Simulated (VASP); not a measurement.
# AlP in VASP: single point with PBEsol

Aim: the single point of AlP with PBEsol.

All numbers are computed with VASP 6.6.1; they aren't measurements. Logs are shortened: lines on timing, memory, paths and dates and some standing lists are left out, and cuts for length are marked.

## (1) The cell of the first run

The cell holds a slab with vacuum, 12 atoms: a = 3.850 Å, b = 6.330 Å, c = 21.780 Å, α = 90.00°, β = 90.00°, γ = 90.00°.

## (2) Single point, PBEsol

File INCAR:

```
SYSTEM = AlP
PREC = Accurate ; ENCUT = 400
EDIFF = 1E-6 ; ISMEAR = 0
SIGMA = 0.03 ; LREAL = .FALSE.
LASPH = .TRUE. ; NELM = 120
ALGO = Normal ; ISIF = 2
LWAVE = .FALSE. ; LCHARG = .FALSE.
LDIPOL = .TRUE. ; IDIPOL = 3
DIPOL = 0.5 0.5 0.500 ; GGA = PS
NBANDS = 36 ; GGA_COMPAT = .FALSE.
NELMDL = -8
```

File KPOINTS:

```
regular mesh
0
G
  8 4 1
  0 0 0
```

File POSCAR:

```
AlP
1.0
    3.8500000000      0.0000000000      0.0000000000
    0.0000000000      6.3300000000      0.0000000000
    0.0000000000      0.0000000000     21.7798000000
Al P
6 6
Direct
    0.5000000000     -0.0515479839      0.3459090440
    1.0000000000      0.5214973076      0.3670868009
    1.0000000000      0.0119586929      0.4764507788
    0.5000000000      0.5119623873      0.5235512738
    0.5000000000      0.0214940939      0.6329126397
    1.0000000000      0.4484351046      0.6540871528
    0.5000000000      0.6136648596      0.3106480028
    1.0000000000      0.1379904799      0.3722633385
    1.0000000000      0.6354508806      0.4722598692
    0.5000000000      0.1354556362      0.5277419065
    0.5000000000      0.6379822193      0.6277365737
    1.0000000000      0.1136563219      0.6893526193
```

Potentials or basis: VASP PAW PBE potentials, release 64 (Al, P).

The run is started by

```sh
$ cat potpaw_PBE.64/Al/POTCAR potpaw_PBE.64/P/POTCAR > POTCAR
$ mpirun -np 1 vasp_std > vasp.out
```

OUTCAR:

```text
SYSTEM = AlP
   PREC = Accurate
   ENCUT = 400
   EDIFF = 1E-6
   ISMEAR = 0
   LREAL = .FALSE.
   LASPH = .TRUE.
   NELM = 120
   ISIF = 2
   GGA = PS
   NELMDL = -8

 ion  position               nearest neighbor table
   1  0.500  0.948  0.346-   7 2.25   8 2.34   8 2.34   2 3.35   2 3.35
   2  0.000  0.521  0.367-   7 2.36   7 2.36   9 2.40   8 2.43   1 3.35   1 3.35
   3  0.000  0.012  0.476-  10 2.36  10 2.36   9 2.39   8 2.41
   4  0.500  0.512  0.524-   9 2.36   9 2.36  10 2.39  11 2.41
   5  0.500  0.021  0.633-  12 2.36  12 2.36  10 2.40  11 2.43   6 3.35   6 3.35
   6  0.000  0.448  0.654-  12 2.25  11 2.34  11 2.34   5 3.35   5 3.35
   7  0.500  0.614  0.311-   1 2.25   2 2.36   2 2.36
   8  0.000  0.138  0.372-   1 2.34   1 2.34   3 2.41   2 2.43
   9  0.000  0.635  0.472-   4 2.36   4 2.36   3 2.39   2 2.40
  10  0.500  0.135  0.528-   3 2.36   3 2.36   4 2.39   5 2.40
  11  0.500  0.638  0.628-   6 2.34   6 2.34   4 2.41   5 2.43
  12  0.000  0.114  0.689-   6 2.25   5 2.36   5 2.36

  LATTYP: Found a simple orthorhombic cell.
 ALAT       =     3.8500000000
 B/A-ratio  =     1.6441558442
 C/A-ratio  =     5.6570909091

  Lattice vectors:

 A1 = (   3.8500000000,   0.0000000000,   0.0000000000)
 A2 = (   0.0000000000,   6.3300000000,   0.0000000000)
 A3 = (   0.0000000000,   0.0000000000,  21.7798000000)

Analysis of symmetry for initial positions (statically):
=====================================================================
 Subroutine PRICEL returns:
 Original cell was already a primitive cell.

 Routine SETGRP: Setting up the symmetry group for a
 simple orthorhombic supercell.

 Subroutine GETGRP returns: Found  2 space group operations
 (whereof  2 operations were pure point group operations)
 out of a pool of  8 trial point group operations.

The static configuration has the point symmetry C_1h.

Analysis of symmetry for dynamics (positions and initial velocities):
=====================================================================
 Subroutine PRICEL returns:
 Original cell was already a primitive cell.

 Routine SETGRP: Setting up the symmetry group for a
 simple orthorhombic supercell.

 Subroutine GETGRP returns: Found  2 space group operations
 (whereof  2 operations were pure point group operations)
 out of a pool of  8 trial point group operations.

The dynamic configuration has the point symmetry C_1h.

 Subroutine INISYM returns: Found  2 space group operations
 (whereof  2 operations are pure point group operations),
 and found     1 'primitive' translations

----------------------------------------------------------------------------------------

                                     Primitive cell

  volume of cell :     530.7846

  direct lattice vectors                    reciprocal lattice vectors
     3.850000000  0.000000000  0.000000000     0.259740260  0.000000000  0.000000000
     0.000000000  6.330000000  0.000000000     0.000000000  0.157977883  0.000000000
     0.000000000  0.000000000 21.779800000     0.000000000  0.000000000  0.045914104

  length of vectors
     3.850000000  6.330000000 21.779800000     0.259740260  0.157977883  0.045914104

  position of ions in fractional coordinates (direct lattice)
     0.500000000  0.948452016  0.345909044
     0.000000000  0.521497308  0.367086801
     0.000000000  0.011958693  0.476450779
     0.500000000  0.511962387  0.523551274
     0.500000000  0.021494094  0.632912640
     0.000000000  0.448435105  0.654087153
     0.500000000  0.613664860  0.310648003
     0.000000000  0.137990480  0.372263338
     0.000000000  0.635450881  0.472259869
     0.500000000  0.135455636  0.527741906
     0.500000000  0.637982219  0.627736574
     0.000000000  0.113656322  0.689352619

  ion indices of the primitive-cell ions
   primitive index   ion index
                 1           1
                 2           2
                 3           3
                 4           4
                 5           5
                 6           6
                 7           7
                 8           8
                 9           9
                10          10
                11          11
                12          12

----------------------------------------------------------------------------------------

 KPOINTS: regular mesh

Automatic generation of k-mesh.
 Grid dimensions read from file:
 generate k-points for:    8    4    1

 Generating k-lattice:

  Cartesian coordinates                     Fractional coordinates (reciprocal lattice)
     0.032467532  0.000000000  0.000000000     0.125000000  0.000000000  0.000000000
     0.000000000  0.039494471  0.000000000     0.000000000  0.250000000  0.000000000
     0.000000000  0.000000000  0.045914104     0.000000000  0.000000000  1.000000000

  Length of vectors
     0.032467532  0.039494471  0.045914104

  Shift w.r.t. Gamma in fractional coordinates (k-lattice)
     0.000000000  0.000000000  0.000000000

 Subroutine IBZKPT returns following result:
 ===========================================

 Found     15 irreducible k-points:

 Following reciprocal coordinates:
            Coordinates               Weight
  0.000000  0.000000  0.000000      1.000000
  0.125000  0.000000  0.000000      2.000000
  0.250000  0.000000  0.000000      2.000000
  0.375000  0.000000  0.000000      2.000000
  0.500000  0.000000  0.000000      1.000000
  0.000000  0.250000  0.000000      2.000000
  0.125000  0.250000  0.000000      4.000000
  0.250000  0.250000  0.000000      4.000000
  0.375000  0.250000  0.000000      4.000000
  0.500000  0.250000  0.000000      2.000000
  0.000000  0.500000  0.000000      1.000000
  0.125000  0.500000  0.000000      2.000000
  0.250000  0.500000  0.000000      2.000000
  0.375000  0.500000  0.000000      2.000000
  0.500000  0.500000  0.000000      1.000000
   k-points           NKPTS =     15   k-points in BZ     NKDIM =     15   number of bands    NBANDS=     36
   number of dos      NEDOS =    301   number of ions     NIONS =     12
   total plane-waves  NPLWV = 169344
   dimension x,y,z NGX =    28 NGY =   42 NGZ =  144
   dimension x,y,z NGXF=    56 NGYF=   84 NGZF=  288
   ions per type =               6   6
   NGX,Y,Z   is equivalent  to a cutoff of  12.09, 11.03, 10.99 a.u.
   NGXF,Y,Z  is equivalent  to a cutoff of  24.18, 22.06, 21.98 a.u.
 SYSTEM =  AlP
   PREC   = accura    normal or accurate (medium, high low for compatibility)
   ISTART =      0    job   : 0-new  1-cont  2-samecut
   ICHARG =      2    charge: 1-file 2-atom 10-const
   ISPIN  =      1    spin polarized calculation?
   LNONCOLLINEAR =      F non collinear calculations
   LSORBIT =      F    spin-orbit coupling
   LASPH  =      T    aspherical Exc in radial PAW
   ENCUT  =  400.0 eV  29.40 Ry    5.42 a.u.   6.28 10.32 35.52*2*pi/ulx,y,z
   NELM   =    120;   NELMIN=  2; NELMDL= -8     # of ELM steps
   EDIFF  = 0.1E-05   stopping-criterion for ELM
   LREAL  =      F    real-space projection
   EDIFFG = 0.1E-04   stopping-criterion for IOM
   NSW    =      0    number of steps for IOM
   IBRION =     -1    ionic relax: 0-MD 1-quasi-New 2-CG
   NFREE  =      0    steps in history (QN), initial steepest desc. (CG)
   ISIF   =      2    stress and relaxation
   ISYM   =      2    0-nonsym 1-usesym 2-fastsym
   POTIM  = 0.5000    time-step for ionic-motion
   TEBEG  =    0.0;   TEEND  =   0.0 temperature during run
   PSTRESS=    0.0 pullay stress
   NELECT =      48.0000    total number of electrons
   NUPDOWN=      -1.0000    fix difference up-down
   EMIN   =  10.00;   EMAX   =-10.00  energy-range for DOS
   EFERMI =   0.00;   METHOD = LEGACY
   ISMEAR =     0;   SIGMA  =   0.03  broadening in eV -4-tet -1-fermi 0-gaus
   EFERMI_NEDOS =   21; number of points for ismear=-14 and -15
   IALGO  =     38    algorithm
   IMIX   =      4    mixing-type and parameters
     AMIX     =   0.40;   BMIX     =  1.00
     AMIX_MAG =   1.60;   BMIX_MAG =  1.00
  volume/ion in A,a.u.               =      44.23       298.49
  Fermi-wavevector in a.u.,A,eV,Ry     =   0.734823  1.388613  7.346658  0.539964
  Thomas-Fermi vector in A             =   1.827869
   LORBIT       =      0    0 simple, 1 ext, 2 COOP (PROOUT), +10 PAW based schemes
   GGA     = PS    functional components
   LHFCALC =     F    Hartree Fock is set to
   AEXX    =    0.0000 exact exchange contribution
   IVDW    =     0    specifies the selected vdW correction
   LEPSILON=     F    determine dielectric tensor
   LRPA    =     F    only Hartree local field effects (RPA)
 non-spin polarized calculation
 Gauss-broadening in eV      SIGMA  =   0.03
  energy-cutoff  :      400.00
  volume of cell :      530.78
 maximum number of plane-waves:      9664
 NGX is ok and might be reduce to    28
   NGX = 13   NGY = 21   NGZ = 71

 dipolmoment           0.000000      0.000000     -0.000016 electrons x Angstroem

 number of electron      47.9999994 magnetization

 dipolmoment           0.000000      0.000000      0.000010 electrons x Angstroem

 Free energy of the ion-electron system (eV)
  ---------------------------------------------------
  ext. energy  EPLUGINS =         0.00000000
  ---------------------------------------------------
  free energy    TOTEN  =       -63.30126982 eV

  energy without entropy =      -63.30126982  energy(sigma->0) =      -63.30126982

 E-fermi :  -0.7637     XC(G=0):  -4.8897

 val. band max:       -0.9401709792   @ k =   0.0000   0.0000   0.0000
 cond. band min:       0.7788048102   @ k =   0.5000   0.2500   0.0000
 fundamental gap:      1.7189757894
 Fermi energy:        -0.7637195178

 k-point     1 :       0.0000    0.0000    0.0000
  band No.  band energies     occupation
      1     -12.3661      2.00000
      2     -11.7938      2.00000
      3     -11.0581      2.00000
      4     -10.6437      2.00000
      5     -10.1867      2.00000
      6      -9.9848      2.00000
[... 28 lines left out ...]
     35       3.6181      0.00000
     36       3.9946      0.00000

 k-point     2 :       0.1250    0.0000    0.0000
  band No.  band energies     occupation
      1     -12.2523      2.00000
      2     -11.6890      2.00000
      3     -10.9603      2.00000
      4     -10.5638      2.00000
      5     -10.1208      2.00000
      6      -9.9469      2.00000
[... 28 lines left out ...]
     35       3.8264      0.00000
     36       4.1433      0.00000

 k-point     3 :       0.2500    0.0000    0.0000
  band No.  band energies     occupation
      1     -11.9263      2.00000
      2     -11.3994      2.00000
      3     -10.6918      2.00000
      4     -10.3631      2.00000
      5      -9.9684      2.00000
      6      -9.8839      2.00000
[... 28 lines left out ...]
     35       4.1359      0.00000
     36       4.2132      0.00000
[... 391 lines left out ...]
 k-point    14 :       0.3750    0.5000    0.0000
  band No.  band energies     occupation
      1     -10.9555      2.00000
      2     -10.9555      2.00000
      3     -10.5672      2.00000
      4     -10.5671      2.00000
      5      -9.9434      2.00000
      6      -9.9434      2.00000
[... 28 lines left out ...]
     35       3.8549      0.00000
     36       3.8550      0.00000

 k-point    15 :       0.5000    0.5000    0.0000
  band No.  band energies     occupation
      1     -10.7006      2.00000
      2     -10.7006      2.00000
      3     -10.4997      2.00000
      4     -10.4997      2.00000
      5      -9.8424      2.00000
      6      -9.8424      2.00000
[... 28 lines left out ...]
     35       3.4385      0.00000
     36       3.4385      0.00000

------------------------ aborting loop because EDIFF is reached ----------------------------------------

 vacuum level on the upper side and lower side of the slab       (xc-potential included)        -0.097        -0.097

  FORCE on cell =-STRESS in cart. coord.  units (eV):
  Direction    XX          YY          ZZ          XY          YZ          ZX
  --------------------------------------------------------------------------------------
  -------------------------------------------------------------------------------------
  Total       -1.4187293     -1.2803519      0.0283126      0.0000000      0.0001326      0.0000000
  in kB       -4.2824449     -3.8647517      0.0854619      0.0000000      0.0004002      0.0000000
  external PRESSURE =      -2.6872449 kB  Pullay stress =       0.0000000 kB

 VOLUME and BASIS-vectors are now :
 -----------------------------------------------------------------------------
  energy-cutoff  :      400.00
  volume of cell :      530.78
      direct lattice vectors                 reciprocal lattice vectors
     3.850000000  0.000000000  0.000000000     0.259740260  0.000000000  0.000000000
     0.000000000  6.330000000  0.000000000     0.000000000  0.157977883  0.000000000
     0.000000000  0.000000000 21.779800000     0.000000000  0.000000000  0.045914104

 POSITION                                       TOTAL-FORCE (eV/Angst)
 -----------------------------------------------------------------------------------
      1.92500      6.00370      7.53383         0.000000      0.002380      0.005298
      0.00000      3.30108      7.99508         0.000000      0.004443      0.002993
      0.00000      0.07570     10.37700         0.000000     -0.000376     -0.002364
      1.92500      3.24072     11.40284         0.000000     -0.000472      0.002116
      1.92500      0.13606     13.78471         0.000000      0.004174     -0.002755
      0.00000      2.83859     14.24589         0.000000      0.002706     -0.005185
      1.92500      3.88450      6.76585         0.000000     -0.007469     -0.012250
      0.00000      0.87348      8.10782         0.000000      0.003021     -0.000066
      0.00000      4.02240     10.28573         0.000000     -0.001891     -0.003436
      1.92500      0.85743     11.49411         0.000000     -0.002138      0.003072
      1.92500      4.03843     13.67198         0.000000      0.003224      0.000349
      0.00000      0.71944     15.01396         0.000000     -0.007603      0.012228
 -----------------------------------------------------------------------------------
    total drift:                               -0.000000     -0.000093     -0.000001

  FREE ENERGIE OF THE ION-ELECTRON SYSTEM (eV)
  ---------------------------------------------------
  free  energy   TOTEN  =       -63.3012698248 eV

  energy  without entropy=      -63.3012698248  energy(sigma->0) =      -63.30126982

 vacuum level on the upper side and lower side of the slab         4.680         4.680
```

It took 12 min on 1 thread of Intel Xeon 8259CL, shared host; peak memory 0.46 GiB.

What came out:

```yaml
Free_energy: -63.3013 eV
Largest_force: 0.014 eV/Å
Band_gap_on_the_k_mesh: 1.72 eV (least direct gap 1.86 eV)
```

Forces on the atoms (eV/Å):
```
Al   0.000  0.002  0.005
Al   0.000  0.004  0.003
Al   0.000  0.000 -0.002
Al   0.000  0.000  0.002
Al   0.000  0.004 -0.003
Al   0.000  0.003 -0.005
P    0.000 -0.007 -0.012
P    0.000  0.003  0.000
P    0.000 -0.002 -0.003
P    0.000 -0.002  0.003
P    0.000  0.003  0.000
P    0.000 -0.008  0.012
```

Caveat: the PAW data sets were made with another functional, which shifts forces and pressure a little.
